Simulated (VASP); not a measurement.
# Si2C (P1) in VASP: relaxation of cell and atoms with PBE

Aim: the relaxation of cell and atoms of Si2C with PBE.

Everything below comes from runs of VASP 6.6.1. Logs are shortened: lines on timing, memory, paths and dates and some standing lists are left out, and cuts for length are marked.

**1. The cell of the first run**

The typed cell holds 12 atoms: a = 2.983 Å, b = 3.040 Å, c = 19.778 Å, α = 88.53°, β = 91.68°, γ = 119.17°.

**2. Relaxation of cell and atoms, PBE**

Input file INCAR:

```
SYSTEM = Si2C
PREC = Accurate ; ENCUT = 600
EDIFF = 1E-7 ; ISMEAR = 0
SIGMA = 0.2 ; LREAL = .FALSE.
LASPH = .TRUE. ; NELM = 120
ALGO = Normal ; ISIF = 3
LWAVE = .FALSE. ; LCHARG = .FALSE.
GGA = PE ; IBRION = 2
NSW = 80 ; EDIFFG = -0.025
GGA_COMPAT = .FALSE. ; NELMIN = 4
```

Input file KPOINTS:

```
Automatic mesh
0
G
  12 12 1
  0 0 0
```

Input file POSCAR:

```
Si2C
1.0
    2.9827822893      0.0059953752     -0.0439212502
   -1.4861989974      2.6511894346      0.0390648207
   -0.2882269758      0.1296080432     19.7752633407
Si C
8 4
Direct
    0.3693509938      0.6993343118      0.3683695983
    0.3146349455      0.6614567569      0.8712426345
    0.3244657368      0.6840391018      0.1298018644
    0.3418431545      0.6696474899      0.6282180545
    0.3291291984      0.6538013000      0.2502937470
    0.3526259970      0.6757483237      0.7521879694
    0.6524311598      0.3095115290     -0.0043912430
    0.6777901061      0.3555521580      0.4993579497
    0.6749495784      0.3229508458      0.1007910560
    0.6761349053      0.3360374373      0.6005072952
    0.6400733399      0.3038964598      0.4018435771
    0.6465708844      0.3280242860      0.9017774969
```

Potentials or basis: VASP PAW PBE potentials, release 64 (Si, C).

Started as:

```
$ cat potpaw_PBE.64/Si/POTCAR potpaw_PBE.64/C/POTCAR > POTCAR
$ mpirun -np 1 vasp_std > vasp.out
```

OUTCAR:

```text
SYSTEM = Si2C
   PREC = Accurate
   ENCUT = 600
   EDIFF = 1E-7
   ISMEAR = 0
   LREAL = .FALSE.
   LASPH = .TRUE.
   NELM = 120
   ISIF = 3
   GGA = PE
   IBRION = 2
   NSW = 80
   EDIFFG = -0.025
   NELMIN = 4

 ion  position               nearest neighbor table
   1  0.369  0.699  0.368-  11 1.75  11 1.85  11 2.03   5 2.34   8 3.05   8 3.14
   2  0.315  0.661  0.871-  12 1.81  12 1.85  12 1.88   6 2.36   7 3.00   7 3.02   7 3.03
   3  0.324  0.684  0.130-   9 1.78   9 1.79   9 1.95   5 2.38   7 3.11
   4  0.342  0.670  0.628-  10 1.81  10 1.84  10 1.84   6 2.45   8 3.05   8 3.10   8 3.11
   5  0.329  0.654  0.250-   1 2.34   3 2.38
   6  0.353  0.676  0.752-   2 2.36   4 2.45
   7  0.652  0.310  0.996-  12 1.86   9 2.08   2 3.00   2 3.02   2 3.03   3 3.11
   8  0.678  0.356  0.499-  11 1.93  10 2.00   1 3.05   4 3.05   4 3.10   4 3.11   1 3.14
   9  0.675  0.323  0.101-   3 1.78   3 1.79   3 1.95   7 2.08
  10  0.676  0.336  0.601-   4 1.81   4 1.84   4 1.84   8 2.00
  11  0.640  0.304  0.402-   1 1.75   1 1.85   8 1.93   1 2.03
  12  0.647  0.328  0.902-   2 1.81   2 1.85   7 1.86   2 1.88

  LATTYP: Found a triclinic cell.
 ALAT       =     2.9831116650
 B/A-ratio  =     1.0189333302
 C/A-ratio  =     6.6299188905
 COS(alpha) =     0.0256917429
 COS(beta)  =     0.0292799077
 COS(gamma) =     0.4873291627

  Lattice vectors:

 A1 = (   2.9827822893,   0.0059953752,  -0.0439212502)
 A2 = (   1.4861989974,  -2.6511894346,  -0.0390648207)
 A3 = (   0.2882269758,  -0.1296080432, -19.7752633407)

Analysis of symmetry for initial positions (statically):
=====================================================================
 Subroutine PRICEL returns:
 Original cell was already a primitive cell.

 Routine SETGRP: Setting up the symmetry group for a
 triclinic supercell.

 Subroutine GETGRP returns: Found  1 space group operations
 (whereof  1 operations were pure point group operations)
 out of a pool of  2 trial point group operations.

The static configuration has the point symmetry C_1 .

Analysis of symmetry for dynamics (positions and initial velocities):
=====================================================================
 Subroutine PRICEL returns:
 Original cell was already a primitive cell.

 Routine SETGRP: Setting up the symmetry group for a
 triclinic supercell.

 Subroutine GETGRP returns: Found  1 space group operations
 (whereof  1 operations were pure point group operations)
 out of a pool of  2 trial point group operations.

The dynamic configuration has the point symmetry C_1 .

 Subroutine INISYM returns: Found  1 space group operations
 (whereof  1 operations are pure point group operations),
 and found     1 'primitive' translations

----------------------------------------------------------------------------------------

                                     Primitive cell

  volume of cell :     156.5172

  direct lattice vectors                    reciprocal lattice vectors
     2.982782289  0.005995375 -0.043921250     0.334933942  0.187702862  0.003651491
    -1.486198997  2.651189435  0.039064821    -0.000793860  0.376780729 -0.002481010
    -0.288226976  0.129608043 19.775263341     0.000745463 -0.000327415  0.050581238

  length of vectors
     2.983111665  3.039591903 19.777788381     0.383961512  0.376789733  0.050587790

  position of ions in fractional coordinates (direct lattice)
     0.369350994  0.699334312  0.368369598
     0.314634946  0.661456757  0.871242634
     0.324465737  0.684039102  0.129801864
     0.341843154  0.669647490  0.628218055
     0.329129198  0.653801300  0.250293747
     0.352625997  0.675748324  0.752187969
     0.652431160  0.309511529  0.995608757
     0.677790106  0.355552158  0.499357950
     0.674949578  0.322950846  0.100791056
     0.676134905  0.336037437  0.600507295
     0.640073340  0.303896460  0.401843577
     0.646570884  0.328024286  0.901777497

  ion indices of the primitive-cell ions
   primitive index   ion index
                 1           1
                 2           2
                 3           3
                 4           4
                 5           5
                 6           6
                 7           7
                 8           8
                 9           9
                10          10
[... 22 lines left out ...]
     0.000000000  0.000000000  0.000000000

 Subroutine IBZKPT returns following result:
 ===========================================

 Found     74 irreducible k-points:

 Following reciprocal coordinates:
            Coordinates               Weight
  0.000000  0.000000  0.000000      1.000000
  0.083333 -0.000000  0.000000      2.000000
  0.166667  0.000000  0.000000      2.000000
  0.250000  0.000000 -0.000000      2.000000
  0.333333  0.000000  0.000000      2.000000
  0.416667  0.000000  0.000000      2.000000
[... 16 lines left out ...]
  0.250000  0.166667  0.000000      2.000000
  0.333333  0.166667  0.000000      2.000000
 [... further k-points ...]
   k-points           NKPTS =     74   k-points in BZ     NKDIM =     74   number of bands    NBANDS=     31
   number of dos      NEDOS =    301   number of ions     NIONS =     12
   total plane-waves  NPLWV =  92160
   dimension x,y,z NGX =    24 NGY =   24 NGZ =  160
   dimension x,y,z NGXF=    48 NGYF=   48 NGZF=  320
   ions per type =               8   4
   NGX,Y,Z   is equivalent  to a cutoff of  13.37, 13.13, 13.45 a.u.
   NGXF,Y,Z  is equivalent  to a cutoff of  26.75, 26.25, 26.90 a.u.
 SYSTEM =  Si2C
   PREC   = accura    normal or accurate (medium, high low for compatibility)
   ISTART =      0    job   : 0-new  1-cont  2-samecut
   ICHARG =      2    charge: 1-file 2-atom 10-const
   ISPIN  =      1    spin polarized calculation?
   LNONCOLLINEAR =      F non collinear calculations
   LSORBIT =      F    spin-orbit coupling
   LASPH  =      T    aspherical Exc in radial PAW
   ENCUT  =  600.0 eV  44.10 Ry    6.64 a.u.   5.96  6.07 39.50*2*pi/ulx,y,z
   NELM   =    120;   NELMIN=  4; NELMDL= -5     # of ELM steps
   EDIFF  = 0.1E-06   stopping-criterion for ELM
   LREAL  =      F    real-space projection
   EDIFFG = -.3E-01   stopping-criterion for IOM
   NSW    =     80    number of steps for IOM
   IBRION =      2    ionic relax: 0-MD 1-quasi-New 2-CG
   NFREE  =      1    steps in history (QN), initial steepest desc. (CG)
   ISIF   =      3    stress and relaxation
   ISYM   =      2    0-nonsym 1-usesym 2-fastsym
   POTIM  = 0.5000    time-step for ionic-motion
   TEBEG  =    0.0;   TEEND  =   0.0 temperature during run
   PSTRESS=    0.0 pullay stress
   NELECT =      48.0000    total number of electrons
   NUPDOWN=      -1.0000    fix difference up-down
   EMIN   =  10.00;   EMAX   =-10.00  energy-range for DOS
   EFERMI =   0.00;   METHOD = LEGACY
   ISMEAR =     0;   SIGMA  =   0.20  broadening in eV -4-tet -1-fermi 0-gaus
   EFERMI_NEDOS =   21; number of points for ismear=-14 and -15
   IALGO  =     38    algorithm
   IMIX   =      4    mixing-type and parameters
     AMIX     =   0.40;   BMIX     =  1.00
     AMIX_MAG =   1.60;   BMIX_MAG =  1.00
  volume/ion in A,a.u.               =      13.04        88.02
  Fermi-wavevector in a.u.,A,eV,Ry     =   1.103997  2.086252 16.582911  1.218810
  Thomas-Fermi vector in A             =   2.240463
   LORBIT       =      0    0 simple, 1 ext, 2 COOP (PROOUT), +10 PAW based schemes
   GGA     = PE    functional components
   LHFCALC =     F    Hartree Fock is set to
   AEXX    =    0.0000 exact exchange contribution
   IVDW    =     0    specifies the selected vdW correction
   LEPSILON=     F    determine dielectric tensor
   LRPA    =     F    only Hartree local field effects (RPA)
 conjugate gradient relaxation of ions
 non-spin polarized calculation
 Gauss-broadening in eV      SIGMA  =   0.20
  energy-cutoff  :      600.00
  volume of cell :      156.52
 maximum number of plane-waves:      5278
   NGX = 11   NGY = 13   NGZ = 79

--------------------------------------- Ionic step        1  -------------------------------------------

 number of electron      48.0000000 magnetization

 Free energy of the ion-electron system (eV)
  ---------------------------------------------------
  ext. energy  EPLUGINS =         0.00000000
  ---------------------------------------------------
  free energy    TOTEN  =       -76.68462157 eV

  energy without entropy =      -76.63791701  energy(sigma->0) =      -76.66126929

------------------------ aborting loop because EDIFF is reached ----------------------------------------

  FORCE on cell =-STRESS in cart. coord.  units (eV):
  Direction    XX          YY          ZZ          XY          YZ          ZX
  --------------------------------------------------------------------------------------
  -------------------------------------------------------------------------------------
  Total        1.5689660     -0.5277548      0.3200317     -0.0981495     -0.6789694      4.3150982
  in kB       16.0606153     -5.4023265      3.2759831     -1.0047010     -6.9502243     44.1712137
  external PRESSURE =       4.6447573 kB  Pullay stress =       0.0000000 kB
[... 119 lines left out ...]
  FREE ENERGIE OF THE ION-ELECTRON SYSTEM (eV)
  ---------------------------------------------------
  free  energy   TOTEN  =       -77.2975816130 eV

  energy  without entropy=      -77.2510272801  energy(sigma->0) =      -77.27430445

[... ionic steps 4 to 24 ...]

--------------------------------------- Ionic step       25  -------------------------------------------

 number of electron      47.9999996 magnetization

------------------------ aborting loop because EDIFF is reached ----------------------------------------
[... 87 lines left out ...]
--------------------------------------- Ionic step       27  -------------------------------------------

 number of electron      47.9999995 magnetization

 Free energy of the ion-electron system (eV)
  ---------------------------------------------------
  ext. energy  EPLUGINS =         0.00000000
  ---------------------------------------------------
  free energy    TOTEN  =       -77.41643419 eV

  energy without entropy =      -77.36894076  energy(sigma->0) =      -77.39268747

 E-fermi :   8.3777     XC(G=0): -10.8194

 val. band max:        8.3518746315   @ k =   0.0833   0.0833  -0.0000
 cond. band min:       8.4128492323   @ k =   0.1667   0.5000   0.0000
 fundamental gap:      0.0609746009
 Fermi energy:         8.3776506931

 k-point     1 :       0.0000    0.0000    0.0000
  band No.  band energies     occupation
      1      -7.6111      2.00000
      2      -7.5595      2.00000
      3      -7.2676      2.00000
      4      -7.1933      2.00000
      5      -3.2282      2.00000
      6      -2.5279      2.00000
[... 805 lines left out ...]
     30      10.5375      0.00000
     31      10.7338      0.00000

 [... further k-points ...]

------------------------ aborting loop because EDIFF is reached ----------------------------------------

  FORCE on cell =-STRESS in cart. coord.  units (eV):
  Direction    XX          YY          ZZ          XY          YZ          ZX
  --------------------------------------------------------------------------------------
  -------------------------------------------------------------------------------------
  Total       -0.0198071      0.0537927      0.0104741      0.0030608     -0.0156879     -0.0049740
  in kB       -0.2042474      0.5546995      0.1080065      0.0315622     -0.1617701     -0.0512910
  external PRESSURE =       0.1528195 kB  Pullay stress =       0.0000000 kB
[... 27 lines left out ...]
  FREE ENERGIE OF THE ION-ELECTRON SYSTEM (eV)
  ---------------------------------------------------
  free  energy   TOTEN  =       -77.4164341851 eV

  energy  without entropy=      -77.3689407574  energy(sigma->0) =      -77.39268747

 reached required accuracy - stopping structural energy minimisation
```

Run time: 56 min. Hardware: 1 thread of Intel Xeon 6975P-C (Granite Rapids), shared host; peak memory 0.52 GiB.

Results:

| Quantity | Value |
| --- | --- |
| Free energy | -77.4164 eV |
| Relaxed volume | 12.95 Å³/atom |
| Relaxed cell | a = 3.017 Å, b = 3.015 Å, c = 19.726 Å, α = 90.00°, β = 89.99°, γ = 120.01° |
| Space group after relaxing (to 0.1 Å) | P-6m2 (No. 187) |
| Energy gained by relaxing | 61.0 meV/atom |
| Ionic steps | 27 |
| Pressure after relaxing | 0.0 GPa |
| Largest force after relaxing | 0.015 eV/Å |
| Band gap on the k mesh | zero (bands 24 and 25 overlap by 4.73 eV) |

Forces in eV/Å, atoms in the order of the input:
```
Si  -0.005 -0.002  0.002
Si   0.004  0.011  0.000
Si   0.010  0.008 -0.001
Si  -0.007  0.001 -0.007
Si  -0.001  0.001  0.015
Si   0.000 -0.001 -0.002
Si   0.004  0.005  0.003
Si  -0.003 -0.004 -0.004
C    0.008  0.004 -0.012
C    0.001 -0.011  0.000
C   -0.003  0.001  0.004
C   -0.008 -0.013  0.002
```

Step by step:
```tsv
step	energy change (eV)	largest force (eV/Å)	pressure (GPa)	volume (Å³)
1	0.0000	3.2898	0.46	156.52
2	-0.3308	2.5092	-1.39	157.32
3	-0.6130	1.0753	-1.51	157.01
4	-0.6844	1.0825	0.94	154.52
5	-0.7017	0.5657	0.11	155.27
6	-0.7155	0.4298	0.24	155.14
7	-0.7194	0.1804	0.18	155.18
8	-0.7235	0.1047	-0.07	155.43
9	-0.7236	0.1354	-0.13	155.50
10	-0.7260	0.0859	-0.05	155.44
11	-0.7262	0.0956	-0.02	155.42
12	-0.7283	0.0971	0.07	155.33
13	-0.7287	0.1325	0.13	155.28
14	-0.7301	0.0623	0.00	155.39
15	-0.7301	0.0807	-0.03	155.42
16	-0.7306	0.0449	-0.03	155.42
17	-0.7306	0.0606	-0.03	155.42
18	-0.7309	0.0356	0.02	155.37
19	-0.7310	0.0388	0.03	155.36
20	-0.7312	0.0346	0.00	155.39
21	-0.7312	0.0427	-0.01	155.40
22	-0.7314	0.0255	-0.02	155.40
23	-0.7314	0.0504	-0.03	155.42
24	-0.7316	0.0336	-0.02	155.40
25	-0.7317	0.0257	0.02	155.37
26	-0.7317	0.0337	0.03	155.36
27	-0.7318	0.0150	0.02	155.37
```

Final structure:
```xyz
12
Lattice="3.0165 -0.0001 0.0003 -1.5083 2.6112 0.0000 0.0029 0.0022 19.7260" Properties=species:S:1:pos:R:3 pbc="T T T"
Si    0.0079    1.7462    7.3062
Si   -0.0008    1.7386   17.1704
Si   -0.0099    1.7323    2.5560
Si    0.0083    1.7494   12.4201
Si    0.0005    1.7388    4.9302
Si    0.0033    1.7449   14.7953
Si    1.5000    0.8625    0.0003
Si    1.5174    0.8793    9.8634
C     1.4984    0.8622    1.9402
C     1.5165    0.8796   11.8033
C     1.5163    0.8762    7.9230
C     1.5074    0.8688   17.7869
```

The gap in the log of VASP goes by the Fermi energy; the results here count the filled bands.